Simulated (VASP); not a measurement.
# H (P1) in VASP: single point with r2SCAN

Aim: the single point of H with r2SCAN.

Program: VASP 6.6.1. These are calculated values, not measurements. Logs are shortened: lines on timing, memory, paths and dates and some standing lists are left out, and cuts for length are marked.

## (1) The cell of the first run

The typed cell holds 4 atoms: a = 2.379 Å, b = 2.310 Å, c = 5.160 Å, α = 92.09°, β = 88.86°, γ = 64.07°.

## (2) Single point, r2SCAN

Input file POSCAR:

```
H
1.0
    2.0085140000      1.2752660000     -0.0237270000
    1.9664820000     -1.2116700000      0.0427610000
   -0.0256590000      0.1356110000     -5.1581440000
H
4
Direct
    0.1292220000      0.8599490000      0.8688790000
    0.3837630000      0.6372920000      0.3910930000
    0.8502730000      0.1951670000      0.1290970000
    0.6097410000      0.4063320000      0.6305720000
```

Input file INCAR.step1:

```
PREC = Accurate
ENCUT = 550
ISMEAR = -1
SIGMA = 0.0251
LREAL = F
LASPH = T
NELM = 120
NBANDS = 10
GGA = PE
ALGO = Normal
EDIFF = 1E-5
LWAVE = T
LCHARG = F
GGA_COMPAT = F
```

Input file INCAR.step2:

```
PREC = Accurate
ENCUT = 550
EDIFF = 1E-6
ISMEAR = -1
SIGMA = 0.0251
LREAL = F
LASPH = T
NELM = 120
ALGO = Normal
ISIF = 2
LWAVE = F
LCHARG = F
METAGGA = R2SCAN
LMIXTAU = T
NBANDS = 10
ISTART = 1
GGA_COMPAT = F
```

Input file KPOINTS:

```
Automatic mesh
0
Gamma
  8 8 4
  0.5 0.5 0.5
```

Potentials or basis: VASP PAW PBE potentials, release 64 (H).

Started as:

```bash
$ cat potpaw_PBE.64/H/POTCAR > POTCAR
$ cp INCAR.step1 INCAR
$ mpirun -np 1 vasp_std > vasp.out
$ cp INCAR.step2 INCAR
$ mpirun -np 1 vasp_std > vasp.out
```

OUTCAR:

```text
PREC = Accurate
   ENCUT = 550
   EDIFF = 1E-6
   ISMEAR = -1
   LREAL = F
   LASPH = T
   NELM = 120
   ISIF = 2
   METAGGA = R2SCAN
   ISTART = 1

 ion  position               nearest neighbor table
   1  0.129  0.860  0.869-
   2  0.384  0.637  0.391-
   3  0.850  0.195  0.129-
   4  0.610  0.406  0.631-

  LATTYP: Found a triclinic cell.
 ALAT       =     2.3102000234
 B/A-ratio  =     4.1204301152
 C/A-ratio  =     1.0770407899
 COS(alpha) =     0.0013168951
 COS(beta)  =     0.5103401740
 COS(gamma) =     0.7237728982

  Lattice vectors:

 A1 = (   1.9664820000,  -1.2116700000,   0.0427610000)
 A2 = (   7.9756510000,  -0.0084190000,   5.1962120000)
 A3 = (  -0.0420320000,  -2.4869360000,   0.0664880000)

Analysis of symmetry for initial positions (statically):
=====================================================================
 Subroutine PRICEL returns:
 Original cell was already a primitive cell.

 Routine SETGRP: Setting up the symmetry group for a
 triclinic supercell.

 Subroutine GETGRP returns: Found  1 space group operations
 (whereof  1 operations were pure point group operations)
 out of a pool of  2 trial point group operations.

The static configuration has the point symmetry C_1 .

Analysis of symmetry for dynamics (positions and initial velocities):
=====================================================================
 Subroutine PRICEL returns:
 Original cell was already a primitive cell.

 Routine SETGRP: Setting up the symmetry group for a
 triclinic supercell.

 Subroutine GETGRP returns: Found  1 space group operations
 (whereof  1 operations were pure point group operations)
 out of a pool of  2 trial point group operations.

The dynamic configuration has the point symmetry C_1 .

 Subroutine INISYM returns: Found  1 space group operations
 (whereof  1 operations are pure point group operations),
 and found     1 'primitive' translations

----------------------------------------------------------------------------------------

                                     Primitive cell

  volume of cell :      25.4700

  direct lattice vectors                    reciprocal lattice vectors
     2.008514000  1.275266000 -0.023727000     0.245157403  0.398205072  0.009249547
     1.966482000 -1.211670000  0.042761000     0.258138085 -0.406784293 -0.011978725
    -0.025659000  0.135611000 -5.158144000     0.001012262 -0.005203948 -0.194010033

  length of vectors
     2.379284520  2.310200023  5.159990141     0.467712503  0.481925535  0.194082453

  position of ions in fractional coordinates (direct lattice)
     0.129222000  0.859949000  0.868879000
     0.383763000  0.637292000  0.391093000
     0.850273000  0.195167000  0.129097000
     0.609741000  0.406332000  0.630572000

  ion indices of the primitive-cell ions
   primitive index   ion index
                 1           1
                 2           2
                 3           3
                 4           4

----------------------------------------------------------------------------------------

 KPOINTS: Automatic mesh

Automatic generation of k-mesh.
 Grid dimensions read from file:
 generate k-points for:    8    8    4

 Generating k-lattice:

  Cartesian coordinates                     Fractional coordinates (reciprocal lattice)
     0.030644675  0.049775634  0.001156193     0.125000000  0.000000000 -0.000000000
     0.032267261 -0.050848037 -0.001497341    -0.000000000  0.125000000 -0.000000000
     0.000253065 -0.001300987 -0.048502508     0.000000000 -0.000000000  0.250000000

  Length of vectors
     0.058464063  0.060240692  0.048520613

  Shift w.r.t. Gamma in fractional coordinates (k-lattice)
     0.500000000  0.500000000  0.500000000

 Subroutine IBZKPT returns following result:
 ===========================================

 Found    128 irreducible k-points:

 Following reciprocal coordinates:
            Coordinates               Weight
  0.062500  0.062500  0.125000      2.000000
  0.187500  0.062500  0.125000      2.000000
  0.312500  0.062500  0.125000      2.000000
  0.437500  0.062500  0.125000      2.000000
 -0.437500  0.062500  0.125000      2.000000
 -0.312500  0.062500  0.125000      2.000000
[... 16 lines left out ...]
 -0.187500  0.312500  0.125000      2.000000
 -0.062500  0.312500  0.125000      2.000000
 [... further k-points ...]
   k-points           NKPTS =    128   k-points in BZ     NKDIM =    128   number of bands    NBANDS=     10
   number of dos      NEDOS =    301   number of ions     NIONS =      4
   total plane-waves  NPLWV =  12960
   dimension x,y,z NGX =    18 NGY =   18 NGZ =   40
   dimension x,y,z NGXF=    36 NGYF=   36 NGZF=   80
   ions per type =               4
   NGX,Y,Z   is equivalent  to a cutoff of  12.58, 12.95, 12.89 a.u.
   NGXF,Y,Z  is equivalent  to a cutoff of  25.15, 25.91, 25.77 a.u.
 SYSTEM =  unknown system
   PREC   = accura    normal or accurate (medium, high low for compatibility)
   ISTART =      1    job   : 0-new  1-cont  2-samecut
   ICHARG =      0    charge: 1-file 2-atom 10-const
   ISPIN  =      1    spin polarized calculation?
   LNONCOLLINEAR =      F non collinear calculations
   LSORBIT =      F    spin-orbit coupling
   LASPH  =      T    aspherical Exc in radial PAW
   ENCUT  =  550.0 eV  40.42 Ry    6.36 a.u.   4.55  4.42  9.87*2*pi/ulx,y,z
   NELM   =    120;   NELMIN=  2; NELMDL=  0     # of ELM steps
   EDIFF  = 0.1E-05   stopping-criterion for ELM
   LREAL  =      F    real-space projection
   EDIFFG = 0.1E-04   stopping-criterion for IOM
   NSW    =      0    number of steps for IOM
   IBRION =     -1    ionic relax: 0-MD 1-quasi-New 2-CG
   NFREE  =      0    steps in history (QN), initial steepest desc. (CG)
   ISIF   =      2    stress and relaxation
   ISYM   =      2    0-nonsym 1-usesym 2-fastsym
   POTIM  = 0.5000    time-step for ionic-motion
   TEBEG  =    0.0;   TEEND  =   0.0 temperature during run
   PSTRESS=    0.0 pullay stress
   NELECT =       4.0000    total number of electrons
   NUPDOWN=      -1.0000    fix difference up-down
   EMIN   =  10.00;   EMAX   =-10.00  energy-range for DOS
   EFERMI =   0.00;   METHOD = LEGACY
   ISMEAR =    -1;   SIGMA  =   0.03  broadening in eV -4-tet -1-fermi 0-gaus
   EFERMI_NEDOS =   21; number of points for ismear=-14 and -15
   IALGO  =     38    algorithm
   IMIX   =      4    mixing-type and parameters
     AMIX     =   0.40;   BMIX     =  1.00
     AMIX_MAG =   1.60;   BMIX_MAG =  1.00
  volume/ion in A,a.u.               =       6.37        42.97
  Fermi-wavevector in a.u.,A,eV,Ry     =   0.883253  1.669105 10.614384  0.780135
  Thomas-Fermi vector in A             =   2.003994
   LORBIT       =      0    0 simple, 1 ext, 2 COOP (PROOUT), +10 PAW based schemes
   METAGGA = R2SCAN    functional components
   LHFCALC =     F    Hartree Fock is set to
   AEXX    =    0.0000 exact exchange contribution
   IVDW    =     0    specifies the selected vdW correction
   LEPSILON=     F    determine dielectric tensor
   LRPA    =     F    only Hartree local field effects (RPA)
 non-spin polarized calculation
  energy-cutoff  :      550.00
  volume of cell :       25.47
 maximum number of plane-waves:       762
 NGX is ok and might be reduce to    18

 number of electron       4.0000000 magnetization

 Free energy of the ion-electron system (eV)
  ---------------------------------------------------
  ext. energy  EPLUGINS =         0.00000000
  ---------------------------------------------------
  free energy    TOTEN  =        -8.55006598 eV

  energy without entropy =       -8.54784786  energy(sigma->0) =       -8.54895692

 E-fermi :  -2.5767     XC(G=0):  -8.6543

 val. band max:       -2.6018017885   @ k =  -0.1875   0.4375   0.1250
 cond. band min:      -2.5761869038   @ k =  -0.0625  -0.4375   0.1250
 fundamental gap:      0.0256148847
 Fermi energy:        -2.5767357335

 k-point     1 :       0.0625    0.0625    0.1250
  band No.  band energies     occupation
      1     -11.2260      2.00000
      2      -7.0137      2.00000
      3      -4.2328      2.00000
      4       6.0235      0.00000
      5      16.0087      0.00000
      6      20.0194      0.00000
      7      21.9473      0.00000
      8      23.3043      0.00000
      9      23.7069      0.00000
     10      27.5802      0.00000

 k-point     2 :       0.1875    0.0625    0.1250
  band No.  band energies     occupation
      1     -10.5132      2.00000
      2      -6.1786      2.00000
      3      -3.7644      2.00000
      4       6.0424      0.00000
      5      15.0149      0.00000
      6      16.5655      0.00000
      7      17.1837      0.00000
      8      20.8632      0.00000
      9      22.1195      0.00000
     10      26.6616      0.00000

 k-point     3 :       0.3125    0.0625    0.1250
  band No.  band energies     occupation
      1      -8.8848      2.00000
      2      -4.5560      2.00000
      3      -2.6211      1.70807
      4       4.5655      0.00000
      5      10.4943      0.00000
      6      12.9713      0.00000
      7      16.1130      0.00000
      8      18.1569      0.00000
      9      20.0667      0.00000
     10      23.4558      0.00000

 k-point     4 :       0.4375    0.0625    0.1250
  band No.  band energies     occupation
      1      -6.5218      2.00000
      2      -3.1629      2.00000
      3      -1.1828      0.00000
      4       1.8839      0.00000
      5       7.1864      0.00000
      6       9.5633      0.00000
      7      16.1465      0.00000
      8      16.3772      0.00000
      9      20.7327      0.00000
     10      22.0512      0.00000

 k-point     5 :      -0.4375    0.0625    0.1250
  band No.  band energies     occupation
      1      -5.0865      2.00000
      2      -4.0965      2.00000
      3       0.1010      0.00000
      4       0.8609      0.00000
      5       7.0912      0.00000
      6       7.7187      0.00000
      7      14.9917      0.00000
      8      18.3981      0.00000
      9      18.9983      0.00000
     10      22.5463      0.00000

 k-point     6 :      -0.3125    0.0625    0.1250
  band No.  band energies     occupation
      1      -7.6888      2.00000
      2      -4.5194      2.00000
      3      -1.0357      0.00000
      4       2.7795      0.00000
      5       8.8448      0.00000
      6      10.9242      0.00000
      7      14.8506      0.00000
      8      18.0516      0.00000
      9      21.5127      0.00000
     10      22.1544      0.00000
[... 183 lines left out ...]
 k-point    21 :      -0.4375    0.3125    0.1250
  band No.  band energies     occupation
      1      -4.9904      2.00000
      2      -1.5732      0.00000
      3       0.2918      0.00000
      4       3.6896      0.00000
      5       6.4103      0.00000
      6       9.9817      0.00000
      7      10.7779      0.00000
      8      13.3781      0.00000
      9      13.8910      0.00000
     10      18.0160      0.00000

 k-point    22 :      -0.3125    0.3125    0.1250
  band No.  band energies     occupation
      1      -3.7570      2.00000
      2      -2.8402      1.99994
      3       1.2210      0.00000
      4       1.8358      0.00000
      5       7.5048      0.00000
      6       9.2728      0.00000
      7      10.2058      0.00000
      8      12.4455      0.00000
      9      14.3456      0.00000
     10      19.1446      0.00000

 k-point    23 :      -0.1875    0.3125    0.1250
  band No.  band energies     occupation
      1      -5.5737      2.00000
      2      -3.4126      2.00000
      3       0.4095      0.00000
      4       1.9829      0.00000
      5       8.8678      0.00000
      6      10.1447      0.00000
      7      10.8886      0.00000
      8      15.5170      0.00000
      9      17.2175      0.00000
     10      17.9798      0.00000

 k-point    24 :      -0.0625    0.3125    0.1250
  band No.  band energies     occupation
      1      -7.4909      2.00000
      2      -4.3519      2.00000
      3      -0.7070      0.00000
      4       3.0065      0.00000
      5       9.6303      0.00000
      6      11.4877      0.00000
      7      14.6815      0.00000
      8      17.1551      0.00000
      9      21.1893      0.00000
     10      21.5495      0.00000

 [... further k-points ...]

------------------------ aborting loop because EDIFF is reached ----------------------------------------

  FORCE on cell =-STRESS in cart. coord.  units (eV):
  Direction    XX          YY          ZZ          XY          YZ          ZX
  --------------------------------------------------------------------------------------
  -------------------------------------------------------------------------------------
  Total        0.6029910     -2.6259660     -8.2892273      0.1593135     -0.7840984      0.1885967
  in kB       37.9307759   -165.1847758   -521.4287339     10.0215161    -49.3232248     11.8635572
  external PRESSURE =    -216.2275779 kB  Pullay stress =       0.0000000 kB

 VOLUME and BASIS-vectors are now :
 -----------------------------------------------------------------------------
  energy-cutoff  :      550.00
  volume of cell :       25.47
      direct lattice vectors                 reciprocal lattice vectors
     2.008514000  1.275266000 -0.023727000     0.245157403  0.398205072  0.009249547
     1.966482000 -1.211670000  0.042761000     0.258138085 -0.406784293 -0.011978725
    -0.025659000  0.135611000 -5.158144000     0.001012262 -0.005203948 -0.194010033

 POSITION                                       TOTAL-FORCE (eV/Angst)
 -----------------------------------------------------------------------------------
      1.92832     -0.75935     -4.44810         0.152133     -0.892153     -1.246927
      2.01398     -0.22975     -1.99917         0.020141      1.648615     -1.677083
      2.08827      0.86535     -0.67773        -0.143257      0.909248      1.292832
      2.00754      0.37075     -3.24967        -0.029017     -1.665709      1.631178
 -----------------------------------------------------------------------------------
    total drift:                               -0.000014     -0.000067      0.000007

  FREE ENERGIE OF THE ION-ELECTRON SYSTEM (eV)
  ---------------------------------------------------
  free  energy   TOTEN  =        -8.5500659805 eV

  energy  without entropy=       -8.5478478550  energy(sigma->0) =       -8.54895692
```

Run time: 87 s. Hardware: 1 thread of Intel Xeon 8481C, shared host; peak memory 0.15 GiB.

What came out:

```yaml
Free_energy: -8.5501 eV
Pressure: -21.6 GPa
Largest_force: 2.352 eV/Å
Band_gap_on_the_k_mesh: zero (bands 2 and 3 overlap by 2.97 eV)
```

Forces on the atoms (eV/Å):
```
H    0.152 -0.892 -1.247
H    0.020  1.649 -1.677
H   -0.143  0.909  1.293
H   -0.029 -1.666  1.631
```

Levels at points of the mesh, in eV from the Fermi level:
```
           k point  band 1  band 2  band 3  band 4  band 5  band 6  band 7
(0.06, 0.06, 0.12)   -8.65   -4.44   -1.66    8.60   18.59   22.60   24.52
```

Caveat: the k points lie up to 0.38 Å⁻¹ apart, too coarse for converged energies and pressures of a metal; the nearest neighbours stand farther apart than a usual bond; the PAW data sets were made with another functional, which shifts forces and pressure a little.

The gap in the log of VASP goes by the Fermi energy; the results here count the filled bands.